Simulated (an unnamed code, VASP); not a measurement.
# Two plane-wave programs on Bi

```
CELL_PARAMETERS angstrom
6.28638 0.00000 0.00000
0.00000 6.28638 0.00000
0.00000 0.00000 6.28638
ATOMIC_POSITIONS crystal
Bi 0.50000 0.50000 0.50000
Bi 0.00000 0.00000 0.00000
Bi 0.25000 0.00000 0.50000
Bi 0.50000 0.25000 0.00000
Bi 0.50000 0.75000 0.00000
Bi 0.75000 0.00000 0.50000
Bi 0.00000 0.50000 0.75000
Bi 0.00000 0.50000 0.25000
```

Alike in both runs: functional PBEsol; k mesh 4 × 4 × 4; occupations gaussian, width 0.1 eV; no spin polarisation.

The unnamed code relaxed the structure, and its values are those at the end. VASP's run is a single point on that final structure, the one shown.

|  | VASP | unnamed code |
| --- | --- | --- |
| version | VASP 6.6.1 | unnamed code |
| potentials or method | VASP PAW PBE potentials, release 64 (Bi_d) | scalar-relativistic, plane waves, PAW |
| plane-wave cutoff (eV) | 520 | 420 |
| valence electrons in the cell | 120 | 120 |

```tsv
	VASP	unnamed code	unnamed code less VASP
gap on the k mesh at the Fermi level (eV)	none	none	-
pressure (GPa)	-0.5	-0.4	+0.07
```

VASP's potentials were made for PBE, not for PBEsol. A gap of «none» marks a metal or a gap that the smearing closes. The functional is the same, so the differences come from potentials, cutoffs and numerics.

Spin-orbit coupling is off throughout.
